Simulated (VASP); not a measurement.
# ZrH (P4_2/mmc) in VASP: a series of runs

The runs below take ZrH through single point, with r2SCAN.

Everything below comes from runs of VASP 6.6.1. Logs are shortened: lines on timing, memory, paths and dates and some standing lists are left out, and cuts for length are marked.

## Step 1: The cell of the first run

The structure is tetragonal, space group P4_2/mmc (No. 131). The conventional cell has a = 3.423 Å, b = 3.423 Å, c = 4.440 Å, α = 90.00°, β = 90.00°, γ = 90.00°. Within 2.7 Å of Zr (site symmetry mmm) lie 4 H at 2.04 Å. Within 2.7 Å of H (site symmetry -4m2) lie 4 Zr at 2.04 Å and 2 H at 2.22 Å.

## Step 2: Single point, r2SCAN

POSCAR

```
ZrH
1.0
    3.4233088065      0.0000000000      0.0000000000
    0.0000000000      3.4233088065      0.0000000000
    0.0000000000      0.0000000000      4.4399250760
Zr H
2 2
Direct
    0.0000000000      0.5000000000      0.0000000000
    0.5000000000      0.0000000000      0.5000000000
    0.0000000000      0.0000000000      0.7500000000
    0.0000000000      0.0000000000      0.2500000000
```

INCAR.step1

```
SYSTEM = ZrH
PREC = Accurate
ENCUT = 520
ISMEAR = 0
SIGMA = 0.15
LREAL = .FALSE.
LASPH = .TRUE.
NELM = 60
NBANDS = 21
GGA = PE
ALGO = Normal
EDIFF = 1E-4
LWAVE = .TRUE.
LCHARG = .FALSE.
```

INCAR.step2

```
SYSTEM = ZrH
PREC = Accurate
ENCUT = 520
EDIFF = 1E-6
ISMEAR = 0
SIGMA = 0.15
LREAL = .FALSE.
LASPH = .TRUE.
NELM = 60
ALGO = Normal
ISIF = 2
LWAVE = .FALSE.
LCHARG = .FALSE.
METAGGA = R2SCAN
LMIXTAU = .TRUE.
NBANDS = 21
ISTART = 1
```

KPOINTS

```
Automatic mesh
0
G
  16 16 12
  0 0 0
```

Potentials or basis: VASP PAW PBE potentials, release 64 (Zr_sv, H).

On the command line:

```
$ cat potpaw_PBE.64/Zr_sv/POTCAR potpaw_PBE.64/H/POTCAR > POTCAR
$ cp INCAR.step1 INCAR
$ mpirun -np 1 vasp_std > vasp.out
$ cp INCAR.step2 INCAR
$ mpirun -np 1 vasp_std > vasp.out
```

OUTCAR:

```text
SYSTEM = ZrH
   PREC = Accurate
   ENCUT = 520
   EDIFF = 1E-6
   ISMEAR = 0
   LREAL = .FALSE.
   LASPH = .TRUE.
   NELM = 60
   ISIF = 2
   METAGGA = R2SCAN
   ISTART = 1

 ion  position               nearest neighbor table
   1  0.000  0.500  0.000-   3 2.04   4 2.04   3 2.04   4 2.04   2 3.28   2 3.28   2 3.28   2 3.28
                             2 3.28   2 3.28   2 3.28   2 3.28
   2  0.500  0.000  0.500-   3 2.04   4 2.04   3 2.04   4 2.04   1 3.28   1 3.28   1 3.28   1 3.28
                             1 3.28   1 3.28   1 3.28   1 3.28
   3  0.000  0.000  0.750-   1 2.04   2 2.04   1 2.04   2 2.04
   4  0.000  0.000  0.250-   1 2.04   2 2.04   1 2.04   2 2.04

  LATTYP: Found a simple tetragonal cell.
 ALAT       =     3.4233088065
 C/A-ratio  =     1.2969689055

  Lattice vectors:

 A1 = (   3.4233088065,   0.0000000000,   0.0000000000)
 A2 = (   0.0000000000,   3.4233088065,   0.0000000000)
 A3 = (   0.0000000000,   0.0000000000,   4.4399250760)

Analysis of symmetry for initial positions (statically):
=====================================================================
 Subroutine PRICEL returns:
 Original cell was already a primitive cell.

 Routine SETGRP: Setting up the symmetry group for a
 simple tetragonal supercell.

 Subroutine GETGRP returns: Found 16 space group operations
 (whereof  8 operations were pure point group operations)
 out of a pool of 16 trial point group operations.

The static configuration has the point symmetry D_2h.
 The point group associated with its full space group is D_4h.

Analysis of symmetry for dynamics (positions and initial velocities):
=====================================================================
 Subroutine PRICEL returns:
 Original cell was already a primitive cell.

 Routine SETGRP: Setting up the symmetry group for a
 simple tetragonal supercell.

 Subroutine GETGRP returns: Found 16 space group operations
 (whereof  8 operations were pure point group operations)
 out of a pool of 16 trial point group operations.

The dynamic configuration has the point symmetry D_2h.
 The point group associated with its full space group is D_4h.

 Subroutine INISYM returns: Found 16 space group operations
 (whereof  8 operations are pure point group operations),
 and found     1 'primitive' translations

----------------------------------------------------------------------------------------

                                     Primitive cell

  volume of cell :      52.0317

  direct lattice vectors                    reciprocal lattice vectors
     3.423308807  0.000000000  0.000000000     0.292115043  0.000000000  0.000000000
     0.000000000  3.423308807  0.000000000     0.000000000  0.292115043  0.000000000
     0.000000000  0.000000000  4.439925076     0.000000000  0.000000000  0.225229026

  length of vectors
     3.423308807  3.423308807  4.439925076     0.292115043  0.292115043  0.225229026

  position of ions in fractional coordinates (direct lattice)
     0.000000000  0.500000000  0.000000000
     0.500000000  0.000000000  0.500000000
     0.000000000  0.000000000  0.750000000
     0.000000000  0.000000000  0.250000000

  ion indices of the primitive-cell ions
   primitive index   ion index
                 1           1
                 2           2
                 3           3
                 4           4

----------------------------------------------------------------------------------------

 KPOINTS: Automatic mesh

Automatic generation of k-mesh.
 Grid dimensions read from file:
 generate k-points for:   16   16   12

 Generating k-lattice:

  Cartesian coordinates                     Fractional coordinates (reciprocal lattice)
     0.018257190  0.000000000  0.000000000     0.062500000  0.000000000  0.000000000
     0.000000000  0.018257190  0.000000000     0.000000000  0.062500000  0.000000000
     0.000000000  0.000000000  0.018769085     0.000000000  0.000000000  0.083333333

  Length of vectors
     0.018257190  0.018257190  0.018769085

  Shift w.r.t. Gamma in fractional coordinates (k-lattice)
     0.000000000  0.000000000  0.000000000

 Subroutine IBZKPT returns following result:
 ===========================================

 Found    315 irreducible k-points:

 Following reciprocal coordinates:
            Coordinates               Weight
  0.000000  0.000000  0.000000      1.000000
  0.062500  0.000000  0.000000      4.000000
  0.125000  0.000000  0.000000      4.000000
  0.187500  0.000000  0.000000      4.000000
  0.250000  0.000000  0.000000      4.000000
  0.312500  0.000000  0.000000      4.000000
[... 16 lines left out ...]
  0.437500  0.125000  0.000000      8.000000
  0.500000  0.125000  0.000000      4.000000
 [... further k-points ...]
   k-points           NKPTS =    315   k-points in BZ     NKDIM =    315   number of bands    NBANDS=     21
   number of dos      NEDOS =    301   number of ions     NIONS =      4
   total plane-waves  NPLWV =  28224
   dimension x,y,z NGX =    28 NGY =   28 NGZ =   36
   dimension x,y,z NGXF=    56 NGYF=   56 NGZF=   72
   ions per type =               2   2
   NGX,Y,Z   is equivalent  to a cutoff of  13.60, 13.60, 13.48 a.u.
   NGXF,Y,Z  is equivalent  to a cutoff of  27.20, 27.20, 26.96 a.u.
 SYSTEM =  ZrH
   PREC   = accura    normal or accurate (medium, high low for compatibility)
   ISTART =      1    job   : 0-new  1-cont  2-samecut
   ICHARG =      0    charge: 1-file 2-atom 10-const
   ISPIN  =      1    spin polarized calculation?
   LNONCOLLINEAR =      F non collinear calculations
   LSORBIT =      F    spin-orbit coupling
   LASPH  =      T    aspherical Exc in radial PAW
   ENCUT  =  520.0 eV  38.22 Ry    6.18 a.u.   6.37  6.37  8.26*2*pi/ulx,y,z
   NELM   =     60;   NELMIN=  2; NELMDL=  0     # of ELM steps
   EDIFF  = 0.1E-05   stopping-criterion for ELM
   LREAL  =      F    real-space projection
   EDIFFG = 0.1E-04   stopping-criterion for IOM
   NSW    =      0    number of steps for IOM
   IBRION =     -1    ionic relax: 0-MD 1-quasi-New 2-CG
   NFREE  =      0    steps in history (QN), initial steepest desc. (CG)
   ISIF   =      2    stress and relaxation
   ISYM   =      2    0-nonsym 1-usesym 2-fastsym
   POTIM  = 0.5000    time-step for ionic-motion
   TEBEG  =    0.0;   TEEND  =   0.0 temperature during run
   PSTRESS=    0.0 pullay stress
   NELECT =      26.0000    total number of electrons
   NUPDOWN=      -1.0000    fix difference up-down
   EMIN   =  10.00;   EMAX   =-10.00  energy-range for DOS
   EFERMI =   0.00;   METHOD = LEGACY
   ISMEAR =     0;   SIGMA  =   0.15  broadening in eV -4-tet -1-fermi 0-gaus
   EFERMI_NEDOS =   21; number of points for ismear=-14 and -15
   IALGO  =     38    algorithm
   IMIX   =      4    mixing-type and parameters
     AMIX     =   0.40;   BMIX     =  1.00
     AMIX_MAG =   1.60;   BMIX_MAG =  1.00
  volume/ion in A,a.u.               =      13.01        87.78
  Fermi-wavevector in a.u.,A,eV,Ry     =   1.299102  2.454947 22.962100  1.687667
  Thomas-Fermi vector in A             =   2.430388
   LORBIT       =      0    0 simple, 1 ext, 2 COOP (PROOUT), +10 PAW based schemes
   METAGGA = R2SCAN    functional components
   LHFCALC =     F    Hartree Fock is set to
   AEXX    =    0.0000 exact exchange contribution
   IVDW    =     0    specifies the selected vdW correction
   LEPSILON=     F    determine dielectric tensor
   LRPA    =     F    only Hartree local field effects (RPA)
 non-spin polarized calculation
 Gauss-broadening in eV      SIGMA  =   0.15
  energy-cutoff  :      520.00
  volume of cell :       52.03
 maximum number of plane-waves:      1424
 NGX is ok and might be reduce to    28

 number of electron      26.0000000 magnetization

 Free energy of the ion-electron system (eV)
  ---------------------------------------------------
  ext. energy  EPLUGINS =         0.00000000
  ---------------------------------------------------
  free energy    TOTEN  =       -54.26347832 eV

  energy without entropy =      -54.23325896  energy(sigma->0) =      -54.24836864

 E-fermi :   8.4081     XC(G=0): -11.8502

 val. band max:        8.3980979721   @ k =   0.3750   0.3125   0.2500
 cond. band min:       8.4115929668   @ k =   0.3125   0.0000   0.1667
 fundamental gap:      0.0134949947
 Fermi energy:         8.4080609014

 k-point     1 :       0.0000    0.0000    0.0000
  band No.  band energies     occupation
      1     -42.3920      2.00000
      2     -42.2360      2.00000
      3     -20.0542      2.00000
      4     -19.7178      2.00000
      5     -19.7178      2.00000
      6     -19.3175      2.00000
[... 13 lines left out ...]
     20      13.2736      0.00000
     21      15.2445      0.00000

 k-point     2 :       0.0625    0.0000    0.0000
  band No.  band energies     occupation
      1     -42.3896      2.00000
      2     -42.2366      2.00000
      3     -20.0459      2.00000
      4     -19.7295      2.00000
      5     -19.7144      2.00000
      6     -19.3301      2.00000
[... 13 lines left out ...]
     20      13.2371      0.00000
     21      15.5140      0.00000

 k-point     3 :       0.1250    0.0000    0.0000
  band No.  band energies     occupation
      1     -42.3826      2.00000
      2     -42.2384      2.00000
      3     -20.0214      2.00000
      4     -19.7627      2.00000
      5     -19.7043      2.00000
      6     -19.3727      2.00000
[... 13 lines left out ...]
     20      13.2856      0.00000
     21      15.2971      0.00000
[... 457 lines left out ...]
 k-point    23 :       0.4375    0.1250    0.0000
  band No.  band energies     occupation
      1     -42.3015      2.00000
      2     -42.2730      2.00000
      3     -20.0430      2.00000
      4     -19.7125      2.00000
      5     -19.7065      2.00000
      6     -19.6264      2.00000
[... 13 lines left out ...]
     20      13.6452      0.00000
     21      16.3301      0.00000

 k-point    24 :       0.5000    0.1250    0.0000
  band No.  band energies     occupation
      1     -42.2883      2.00000
      2     -42.2844      2.00000
      3     -20.0547      2.00000
      4     -19.7196      2.00000
      5     -19.6560      2.00000
      6     -19.6297      2.00000
[... 13 lines left out ...]
     20      13.5350      0.00000
     21      16.5729      0.00000

 [... further k-points ...]

------------------------ aborting loop because EDIFF is reached ----------------------------------------

  FORCE on cell =-STRESS in cart. coord.  units (eV):
  Direction    XX          YY          ZZ          XY          YZ          ZX
  --------------------------------------------------------------------------------------
  -------------------------------------------------------------------------------------
  Total       -0.0301208     -0.0301208      1.1930508      0.0000000      0.0000000      0.0000000
  in kB       -0.9274890     -0.9274890     36.7368343      0.0000000      0.0000000      0.0000000
  external PRESSURE =      11.6272855 kB  Pullay stress =       0.0000000 kB

 VOLUME and BASIS-vectors are now :
 -----------------------------------------------------------------------------
  energy-cutoff  :      520.00
  volume of cell :       52.03
      direct lattice vectors                 reciprocal lattice vectors
     3.423308807  0.000000000  0.000000000     0.292115043  0.000000000  0.000000000
     0.000000000  3.423308807  0.000000000     0.000000000  0.292115043  0.000000000
     0.000000000  0.000000000  4.439925076     0.000000000  0.000000000  0.225229026

 POSITION                                       TOTAL-FORCE (eV/Angst)
 -----------------------------------------------------------------------------------
      0.00000      1.71165      0.00000         0.000000      0.000000      0.000000
      1.71165      0.00000      2.21996         0.000000      0.000000      0.000000
      0.00000      0.00000      3.32994         0.000000     -0.000000      0.000000
      0.00000      0.00000      1.10998        -0.000000      0.000000      0.000000
 -----------------------------------------------------------------------------------
    total drift:                                0.000000      0.000000      0.000000

  FREE ENERGIE OF THE ION-ELECTRON SYSTEM (eV)
  ---------------------------------------------------
  free  energy   TOTEN  =       -54.2634783199 eV

  energy  without entropy=      -54.2332589579  energy(sigma->0) =      -54.24836864
```

Run time: 11 min. Hardware: 1 thread of Intel Xeon Platinum 8488C (Sapphire Rapids), shared host; peak memory 0.4 GiB.

Results:

```
Free energy            : -54.2635 eV
Pressure               : 1.2 GPa
Band gap on the k mesh : zero (bands 13 and 14 overlap by 2.04 eV)
```

Stress tensor (GPa, compression positive):
```
-0.09  0.00  0.00
 0.00 -0.09  0.00
 0.00  0.00  3.67
```

Levels at points of the mesh, in eV from the Fermi level:
```csv
k point,band 9,band 10,band 11,band 12,band 13,band 14,band 15,band 16,band 17,band 18
"(0.00, 0.00, 0.00)",-9.42,-3.53,-3.26,-3.15,0.23,0.23,1.02,2.43,3.48,4.58
"(0.50, 0.00, 0.00)",-7.47,-5.37,-2.47,-0.82,-0.27,-0.24,1.34,1.62,1.91,2.59
"(0.50, 0.50, 0.00)",-6.86,-5.19,-3.20,-3.20,-1.94,1.96,4.29,4.29,4.66,4.66
"(0.00, 0.00, 0.50)",-7.26,-7.26,-1.80,-1.80,1.10,1.10,1.28,1.28,1.89,1.89
"(0.50, 0.00, 0.50)",-8.02,-4.74,-2.94,-0.29,0.24,0.30,0.78,1.18,4.10,4.35
"(0.50, 0.50, 0.50)",-6.08,-6.08,-1.82,-1.82,-0.61,-0.61,2.33,2.33,4.40,4.40
```

Caveat: the PAW data sets were made with another functional, which shifts forces and pressure a little.

(Continued in part 2 of 2.)
